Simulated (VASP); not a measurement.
# Sc2BC6 (Fm-3m) in VASP: a series of runs

Runs on Sc2BC6. Level: PBE. Tasks: single point, relaxation of cell and atoms.

All numbers are computed with VASP 6.6.1; they aren't measurements. Logs are shortened: lines on timing, memory, paths and dates and some standing lists are left out, and cuts for length are marked.

## 1. The cell of the first run

Symmetry: Fm-3m, No. 225, cubic system. The conventional cell has a = 6.631 Å, b = 6.631 Å, c = 6.631 Å, α = 90.00°, β = 90.00°, γ = 90.00°. Within 3.1 Å of Sc (site symmetry -43m) lie 12 C at 2.37 Å and 4 B at 2.87 Å. B (site symmetry m-3m) has 6 C at 2.01 Å within 2.7 Å. C (site symmetry 4mm) has 4 C at 1.84 Å and 1 B at 2.01 Å and 4 Sc at 2.37 Å within 2.4 Å.

The cell was generated, and may not be a known phase.

## 2. Single point, PBE

Input file INCAR:

```
SYSTEM = Sc2BC6
PREC = Accurate
ENCUT = 520
EDIFF = 1E-7
ISMEAR = 0
SIGMA = 0.1
LREAL = .False.
LASPH = .True.
NELM = 100
ALGO = Normal
ISIF = 2
LWAVE = .False.
LCHARG = .True.
GGA = PE
LELF = .True.
LVHAR = .True.
NBANDS = 34
```

Input file KPOINTS:

```
Automatic mesh
0
Gamma
  10 10 10
  0 0 0
```

Input file POSCAR:

```
Sc2BC6
1.0
    0.0000000000      3.3155315498      3.3155315498
    3.3155315498      0.0000000000      3.3155315498
    3.3155315498      3.3155315498      0.0000000000
Sc B C
2 1 6
Direct
    0.2500000000      0.2500000000      0.2500000000
    0.7500000000      0.7500000000      0.7500000000
    0.0000000000      0.0000000000      0.0000000000
    0.6961933693      0.3038066307      0.3038066307
    0.3038066307      0.6961933693      0.6961933693
    0.3038066307      0.6961933693      0.3038066307
    0.6961933693      0.3038066307      0.6961933693
    0.3038066307      0.3038066307      0.6961933693
    0.6961933693      0.6961933693      0.3038066307
```

Potentials or basis: VASP PAW PBE potentials, release 64 (Sc_sv, B, C).

Run with:

```
> cat potpaw_PBE.64/Sc_sv/POTCAR potpaw_PBE.64/B/POTCAR potpaw_PBE.64/C/POTCAR > POTCAR
> mpirun -np 1 vasp_std > vasp.out
```

OUTCAR:

```text
SYSTEM = Sc2BC6
   PREC = Accurate
   ENCUT = 520
   EDIFF = 1E-7
   ISMEAR = 0
   LREAL = .False.
   LASPH = .True.
   NELM = 100
   ISIF = 2
   GGA = PE

 ion  position               nearest neighbor table
   1  0.250  0.250  0.250-   4 2.37   6 2.37   8 2.37   5 2.37   7 2.37   8 2.37   5 2.37   6 2.37
                             9 2.37   4 2.37   7 2.37   9 2.37   2 3.32   2 3.32   2 3.32   2 3.32
   2  0.750  0.750  0.750-   5 2.37   6 2.37   8 2.37   4 2.37   7 2.37   8 2.37   4 2.37   6 2.37
                             9 2.37   5 2.37   7 2.37   9 2.37   1 3.32   1 3.32   1 3.32   1 3.32
   3  0.000  0.000  0.000-   4 2.01   5 2.01   6 2.01   7 2.01   8 2.01   9 2.01
   4  0.696  0.304  0.304-   6 1.84   7 1.84   8 1.84   9 1.84   3 2.01   1 2.37   1 2.37   2 2.37
                             2 2.37
   5  0.304  0.696  0.696-   6 1.84   7 1.84   8 1.84   9 1.84   3 2.01   2 2.37   1 2.37   1 2.37
                             2 2.37
   6  0.304  0.696  0.304-   4 1.84   5 1.84   8 1.84   9 1.84   3 2.01   1 2.37   1 2.37   2 2.37
                             2 2.37
   7  0.696  0.304  0.696-   4 1.84   5 1.84   8 1.84   9 1.84   3 2.01   2 2.37   1 2.37   1 2.37
                             2 2.37
   8  0.304  0.304  0.696-   4 1.84   5 1.84   6 1.84   7 1.84   3 2.01   1 2.37   1 2.37   2 2.37
                             2 2.37
   9  0.696  0.696  0.304-   4 1.84   5 1.84   6 1.84   7 1.84   3 2.01   2 2.37   1 2.37   1 2.37
                             2 2.37

  LATTYP: Found a face centered cubic cell.
 ALAT       =     6.6310630996

  Lattice vectors:

 A1 = (   0.0000000000,   3.3155315498,   3.3155315498)
 A2 = (   3.3155315498,   0.0000000000,   3.3155315498)
 A3 = (   3.3155315498,   3.3155315498,   0.0000000000)

Analysis of symmetry for initial positions (statically):
=====================================================================
 Subroutine PRICEL returns:
 Original cell was already a primitive cell.

 Routine SETGRP: Setting up the symmetry group for a
 face centered cubic supercell.

 Subroutine GETGRP returns: Found 48 space group operations
 (whereof 48 operations were pure point group operations)
 out of a pool of 48 trial point group operations.

The static configuration has the point symmetry O_h .

Analysis of symmetry for dynamics (positions and initial velocities):
=====================================================================
 Subroutine PRICEL returns:
 Original cell was already a primitive cell.

 Routine SETGRP: Setting up the symmetry group for a
 face centered cubic supercell.

 Subroutine GETGRP returns: Found 48 space group operations
 (whereof 48 operations were pure point group operations)
 out of a pool of 48 trial point group operations.

The dynamic configuration has the point symmetry O_h .

 Subroutine INISYM returns: Found 48 space group operations
 (whereof 48 operations are pure point group operations),
 and found     1 'primitive' translations

----------------------------------------------------------------------------------------

                                     Primitive cell

  volume of cell :      72.8936

  direct lattice vectors                    reciprocal lattice vectors
     0.000000000  3.315531550  3.315531550    -0.150805381  0.150805381  0.150805381
     3.315531550  0.000000000  3.315531550     0.150805381 -0.150805381  0.150805381
     3.315531550  3.315531550  0.000000000     0.150805381  0.150805381 -0.150805381

  length of vectors
     4.688869684  4.688869684  4.688869684     0.261202583  0.261202583  0.261202583

  position of ions in fractional coordinates (direct lattice)
     0.250000000  0.250000000  0.250000000
     0.750000000  0.750000000  0.750000000
     0.000000000  0.000000000  0.000000000
     0.696193369  0.303806631  0.303806631
     0.303806631  0.696193369  0.696193369
     0.303806631  0.696193369  0.303806631
     0.696193369  0.303806631  0.696193369
     0.303806631  0.303806631  0.696193369
     0.696193369  0.696193369  0.303806631

  ion indices of the primitive-cell ions
   primitive index   ion index
                 1           1
                 2           2
                 3           3
                 4           4
                 5           5
                 6           6
                 7           7
                 8           8
                 9           9

----------------------------------------------------------------------------------------

 KPOINTS: Automatic mesh

Automatic generation of k-mesh.
 Grid dimensions read from file:
 generate k-points for:   10   10   10

 Generating k-lattice:

  Cartesian coordinates                     Fractional coordinates (reciprocal lattice)
    -0.015080538  0.015080538  0.015080538     0.100000000  0.000000000  0.000000000
     0.015080538 -0.015080538  0.015080538     0.000000000  0.100000000  0.000000000
[... 87 lines left out ...]
  free energy    TOTEN  =       -60.97396731 eV

  energy without entropy =      -60.96139107  energy(sigma->0) =      -60.96767919

 E-fermi :   9.4722     XC(G=0): -12.7702

 val. band max:        9.4211280046   @ k =   0.4000   0.0000   0.0000
 cond. band min:       9.4798143063   @ k =   0.5000   0.1000   0.0000
 fundamental gap:      0.0586863018
 Fermi energy:         9.4722071854

 k-point     1 :       0.0000    0.0000    0.0000
  band No.  band energies     occupation
      1     -40.2011      2.00000
      2     -40.1343      2.00000
      3     -19.0638      2.00000
      4     -19.0638      2.00000
      5     -19.0637      2.00000
      6     -18.8707      2.00000
[... 26 lines left out ...]
     33      13.3301      0.00000
     34      13.3308      0.00000

 k-point     2 :       0.1000    0.0000    0.0000
  band No.  band energies     occupation
      1     -40.1994      2.00000
      2     -40.1358      2.00000
      3     -19.0623      2.00000
      4     -19.0597      2.00000
      5     -19.0597      2.00000
      6     -18.8807      2.00000
[... 26 lines left out ...]
     33      13.2091      0.00000
     34      13.2553      0.00000

 k-point     3 :       0.2000    0.0000    0.0000
  band No.  band energies     occupation
      1     -40.1945      2.00000
      2     -40.1404      2.00000
      3     -19.0578      2.00000
      4     -19.0476      2.00000
      5     -19.0476      2.00000
      6     -18.9073      2.00000
[... 26 lines left out ...]
     33      12.9768      0.00000
     34      13.0569      0.00000

 k-point     4 :       0.3000    0.0000    0.0000
  band No.  band energies     occupation
      1     -40.1869      2.00000
      2     -40.1477      2.00000
      3     -19.0501      2.00000
      4     -19.0284      2.00000
      5     -19.0284      2.00000
      6     -18.9419      2.00000
[... 26 lines left out ...]
     33      12.7039      0.00000
     34      13.0241      0.00000

 k-point     5 :       0.4000    0.0000    0.0000
  band No.  band energies     occupation
      1     -40.1775      2.00000
      2     -40.1568      2.00000
      3     -19.0393      2.00000
      4     -19.0034      2.00000
      5     -19.0034      2.00000
      6     -18.9741      2.00000
[... 621 lines left out ...]
 k-point    22 :      -0.2000    0.2000    0.0000
  band No.  band energies     occupation
      1     -40.1852      2.00000
      2     -40.1492      2.00000
      3     -19.1139      2.00000
      4     -18.9995      2.00000
      5     -18.9878      2.00000
      6     -18.9831      2.00000
[... 26 lines left out ...]
     33      12.6142      0.00000
     34      12.8369      0.00000

 k-point    23 :       0.3000    0.3000    0.0000
  band No.  band energies     occupation
      1     -40.1860      2.00000
      2     -40.1483      2.00000
      3     -19.1064      2.00000
      4     -19.1064      2.00000
      5     -19.1040      2.00000
      6     -18.8882      2.00000
[... 26 lines left out ...]
     33      12.3786      0.00000
     34      12.5308      0.00000

 k-point    24 :       0.4000    0.3000    0.0000
  band No.  band energies     occupation
      1     -40.1817      2.00000
      2     -40.1524      2.00000
      3     -19.1491      2.00000
      4     -19.1106      2.00000
      5     -19.1092      2.00000
      6     -18.8528      2.00000
[... 26 lines left out ...]
     33      12.5458      0.00000
     34      12.6648      0.00000

 [... further k-points ...]

------------------------ aborting loop because EDIFF is reached ----------------------------------------

  FORCE on cell =-STRESS in cart. coord.  units (eV):
  Direction    XX          YY          ZZ          XY          YZ          ZX
  --------------------------------------------------------------------------------------
  -------------------------------------------------------------------------------------
  Total        0.4572079      0.4572079      0.4572079     -0.0000000     -0.0000000     -0.0000000
  in kB       10.0492780     10.0492780     10.0492780     -0.0000000     -0.0000000     -0.0000000
  external PRESSURE =      10.0492780 kB  Pullay stress =       0.0000000 kB

 VOLUME and BASIS-vectors are now :
 -----------------------------------------------------------------------------
  energy-cutoff  :      520.00
  volume of cell :       72.89
      direct lattice vectors                 reciprocal lattice vectors
     0.000000000  3.315531550  3.315531550    -0.150805381  0.150805381  0.150805381
     3.315531550  0.000000000  3.315531550     0.150805381 -0.150805381  0.150805381
     3.315531550  3.315531550  0.000000000     0.150805381  0.150805381 -0.150805381

 POSITION                                       TOTAL-FORCE (eV/Angst)
 -----------------------------------------------------------------------------------
      1.65777      1.65777      1.65777        -0.000000     -0.000000      0.000000
      4.97330      4.97330      4.97330        -0.000000     -0.000000     -0.000000
      0.00000      0.00000      0.00000        -0.000000     -0.000000      0.000000
      2.01456      3.31553      3.31553        -0.009096      0.000000      0.000000
      4.61650      3.31553      3.31553         0.009096      0.000000      0.000000
      3.31553      2.01456      3.31553        -0.000000     -0.009096      0.000000
      3.31553      4.61650      3.31553        -0.000000      0.009096      0.000000
      3.31553      3.31553      2.01456        -0.000000      0.000000     -0.009096
      3.31553      3.31553      4.61650        -0.000000      0.000000      0.009096
 -----------------------------------------------------------------------------------
    total drift:                               -0.000000     -0.000000     -0.000000

  FREE ENERGIE OF THE ION-ELECTRON SYSTEM (eV)
  ---------------------------------------------------
  free  energy   TOTEN  =       -60.9739673128 eV

  energy  without entropy=      -60.9613910683  energy(sigma->0) =      -60.96767919
```

Run time: 74 s. Hardware: 1 thread of Intel Xeon 6975P-C (Granite Rapids), shared host; peak memory 0.26 GiB.

Results:

* Free energy: -60.9740 eV
* Pressure: 1.0 GPa
* Largest force: 0.009 eV/Å
* Band gap on the k mesh: zero (an odd number of electrons rules out a gap without spin polarisation)

Forces in eV/Å, atoms in the order of the input:
```
Sc   0.000  0.000  0.000
Sc   0.000  0.000  0.000
B    0.000  0.000  0.000
C   -0.009  0.000  0.000
C    0.009  0.000  0.000
C    0.000 -0.009  0.000
C    0.000  0.009  0.000
C    0.000  0.000 -0.009
C    0.000  0.000  0.009
```

Levels at points of the mesh, in eV from the Fermi level:
```
           k point  band 20  band 21  band 22  band 23  band 24  band 25  band 26  band 27  band 28  band 29
(0.00, 0.00, 0.00)    -7.12    -7.12     0.08     0.35     0.35     0.35     1.96     1.96     1.96     2.36
(0.50, 0.00, 0.00)    -3.48    -3.48    -2.83    -2.83    -0.46    -0.09    -0.09     0.88     2.19     2.75
(0.50, 0.50, 0.00)    -5.79    -5.37    -4.00    -0.95    -0.74    -0.74     0.19     0.19     0.98     1.98
```

Caveat: an odd number of electrons without spin polarisation forces a metal; a magnetic or distorted state may lie lower.

## 3. Relaxation of cell and atoms, PBE

This run uses another cell than the first one, of 8.08 Å³/atom.

Input file INCAR:

```
SYSTEM = Sc2BC6
ALGO = Normal ; EDIFF = 1E-6
EDIFFG = -0.01 ; ENCUT = 600
GGA = PE ; IBRION = 2
ISIF = 3 ; ISMEAR = 0
LASPH = .True. ; LCHARG = .False.
LREAL = .False. ; LWAVE = .False.
NELM = 100 ; NSW = 100
PREC = Accurate ; SIGMA = 0.1
```

Input file KPOINTS:

```
k-points
0
Gamma
  10 10 10
  0 0 0
```

Input file POSCAR:

```
Sc2BC6
1.0
    0.0000000000      3.3128497752      3.3128497752
    3.3128497752      0.0000000000      3.3128497752
    3.3128497752      3.3128497752      0.0000000000
Sc B C
2 1 6
Direct
    0.2500000000      0.2500000000      0.2500000000
    0.7500000000      0.7500000000      0.7500000000
    0.0000000000      0.0000000000      0.0000000000
    0.6972541366      0.3027458634      0.3027458634
    0.3027458634      0.6972541366      0.6972541366
    0.3027458634      0.6972541366      0.3027458634
    0.6972541366      0.3027458634      0.6972541366
    0.3027458634      0.3027458634      0.6972541366
    0.6972541366      0.6972541366      0.3027458634
```

Potentials or basis: VASP PAW PBE potentials, release 64 (Sc_sv, B, C).

Run with:

```
> cat potpaw_PBE.64/Sc_sv/POTCAR potpaw_PBE.64/B/POTCAR potpaw_PBE.64/C/POTCAR > POTCAR
> mpirun -np 1 vasp_std > vasp.out
```

Run time: 2.6 min. Hardware: 1 thread of Intel Xeon 6975P-C (Granite Rapids), shared host; peak memory 0.31 GiB.

Results (log left out):

- Free energy: -60.9808 eV
- Relaxed volume: 8.14 Å³/atom
- Relaxed cell: a = 4.696 Å, b = 4.696 Å, c = 4.696 Å, α = 60.00°, β = 60.00°, γ = 60.00°
- Space group after relaxing (to 0.1 Å): Fm-3m (No. 225)
- Energy gained by relaxing: 0.4 meV/atom
- Ionic steps: 4
- Pressure after relaxing: 0.0 GPa
- Largest force after relaxing: 0.005 eV/Å
- Band gap on the k mesh: zero (an odd number of electrons rules out a gap without spin polarisation)

Forces in eV/Å, atoms in the order of the input:
```
Sc   0.000  0.000  0.000
Sc   0.000  0.000  0.000
B    0.000  0.000  0.000
C    0.005  0.000  0.000
C   -0.005  0.000  0.000
C    0.000  0.005  0.000
C    0.000 -0.005  0.000
C    0.000  0.000  0.005
C    0.000  0.000 -0.005
```

The path:
| step | energy change (eV) | largest force (eV/Å) | pressure (GPa) | volume (Å³) |
| --- | --- | --- | --- | --- |
| 1 | 0.0000 | 0.0849 | 1.10 | 72.72 |
| 2 | -0.0031 | 0.0454 | -0.26 | 73.30 |
| 3 | -0.0031 | 0.0448 | -0.29 | 73.32 |
| 4 | -0.0036 | 0.0047 | -0.03 | 73.24 |

Final structure:
```xyz
9
Lattice="0.0000 3.3208 3.3208 3.3208 0.0000 3.3208 3.3208 3.3208 0.0000" Properties=species:S:1:pos:R:3 pbc="T T T"
Sc    1.6604    1.6604    1.6604
Sc    4.9813    4.9813    4.9813
B     3.3208    3.3208    6.6417
C     2.0177    3.3208    3.3208
C     4.6240    3.3208    3.3208
C     3.3208    2.0177    3.3208
C     3.3208    4.6240    3.3208
C     3.3208    3.3208    2.0177
C     3.3208    3.3208    4.6240
```

Levels at points of the mesh, in eV from the Fermi level:
```csv
k point,band 20,band 21,band 22,band 23,band 24,band 25,band 26,band 27,band 28,band 29
"(0.00, 0.00, 0.00)",-7.09,-7.09,0.07,0.35,0.35,0.35,1.96,1.96,1.96,2.35
"(0.50, 0.00, 0.00)",-3.46,-3.46,-2.81,-2.81,-0.47,-0.09,-0.09,0.88,2.19,2.75
"(0.50, 0.50, 0.00)",-5.76,-5.34,-3.97,-0.97,-0.73,-0.73,0.19,0.19,0.96,1.97
```

Caveat: an odd number of electrons without spin polarisation forces a metal; a magnetic or distorted state may lie lower.

## 4. Single point, PBE, collinear spin

This run uses another cell than the first one, of 8.08 Å³/atom.

Input file INCAR:

```
SYSTEM = Sc2BC6
PREC     = Accurate       ! precision mode
ENCUT    = 520            ! plane-wave cutoff, eV
EDIFF    = 1E-6           ! SCF threshold, eV
ISMEAR   = 0              ! smearing method
SIGMA    = 0.1            ! smearing width, eV
LREAL    = .FALSE.        ! projectors in reciprocal space
LASPH    = .TRUE.         ! aspherical terms in the spheres
NELM     = 150            ! most SCF steps
ALGO     = Normal         ! electronic algorithm
ISIF     = 2              ! what is computed and relaxed
LWAVE    = .FALSE.        ! write WAVECAR
LCHARG   = .FALSE.        ! write CHGCAR
ISPIN    = 2              ! spin polarisation
MAGMOM   = 0 0 0 1 1 1 1 1 1 ! initial moments
LORBIT   = 11             ! projections on sites
LMAXMIX  = 4              ! l up to which the mixer works
GGA      = PE             ! functional
NBANDS   = 38             ! bands
```

Input file KPOINTS:

```
Automatic mesh
0
G
  4 4 4
  0 0 0
```

POSCAR is that of step 3.

Run with:

```
> cat potpaw_PBE.64/Sc_sv/POTCAR potpaw_PBE.64/B/POTCAR potpaw_PBE.64/C/POTCAR > POTCAR
> mpirun -np 1 vasp_std > vasp.out
```

Run time: 28 s. Hardware: 1 thread of Intel Xeon 6975P-C (Granite Rapids), shared host; peak memory 0.24 GiB.

It converged, with:

| Property | Result |
| --- | --- |
| Free energy | -61.1903 eV |
| Pressure | 0.8 GPa |
| Largest force | 0.005 eV/Å |
| Net moment | 0.00 μB per cell |
| Valence electrons inside the program's atomic spheres | Sc 9.76; B 1.44; C 2.30 |

Forces in eV/Å, atoms in the order of the input:
```
Sc   0.000  0.000  0.000
Sc   0.000  0.000  0.000
B    0.000  0.000  0.000
C   -0.005  0.000  0.000
C    0.005  0.000  0.000
C    0.000 -0.005  0.000
C    0.000  0.005  0.000
C    0.000  0.000 -0.005
C    0.000  0.000  0.005
```

Levels at points of the mesh, in eV from the Fermi level:
Spin up:
```
           k point  band 21  band 22  band 23  band 24  band 25  band 26  band 27  band 28
(0.00, 0.00, 0.00)    -7.17     0.14     0.27     0.27     0.27     1.91     1.91     1.91
(0.50, 0.00, 0.00)    -3.55    -2.88    -2.88    -0.56    -0.18    -0.18     0.82     2.19
(0.50, 0.50, 0.00)    -5.41    -4.08    -1.00    -0.80    -0.80     0.08     0.08     0.89
```
Spin down:
```
           k point  band 21  band 22  band 23  band 24  band 25  band 26  band 27  band 28
(0.00, 0.00, 0.00)    -7.17     0.14     0.27     0.27     0.27     1.91     1.91     1.91
(0.50, 0.00, 0.00)    -3.55    -2.89    -2.89    -0.56    -0.18    -0.18     0.82     2.19
(0.50, 0.50, 0.00)    -5.41    -4.08    -1.00    -0.80    -0.80     0.08     0.08     0.89
```

Caveat: the k points lie up to 0.41 Å⁻¹ apart.

## 5. Overview

```csv
task,spin,cell,k mesh,cutoff (eV),gap on the mesh (eV),pressure (GPa)
single point,off,"a = 4.689 Å, angles 60.0°, 9 atoms, atomic positions A",10 × 10 × 10,520,none,1.0
relaxation of cell and atoms,off,"relaxed from a = 4.685 Å, angles 60.0°, 9 atoms, atomic positions B",10 × 10 × 10,600,none,0.0
single point,collinear,"a = 4.685 Å, angles 60.0°, 9 atoms, atomic positions B",4 × 4 × 4,520,none,0.8
```

Alike in all rows: level PBE; potentials or basis VASP PAW PBE potentials, release 64 (Sc_sv, B, C); smearing gaussian 0.1 eV.

Caveats: some runs use coarse meshes; an odd number of electrons without spin polarisation forces a metal (at least some runs); a magnetic or distorted state may lie lower (at least some runs).

Absolute energies hang on the potentials; compare differences alone.

The gap in the log of VASP goes by the Fermi energy; the results here count the filled bands.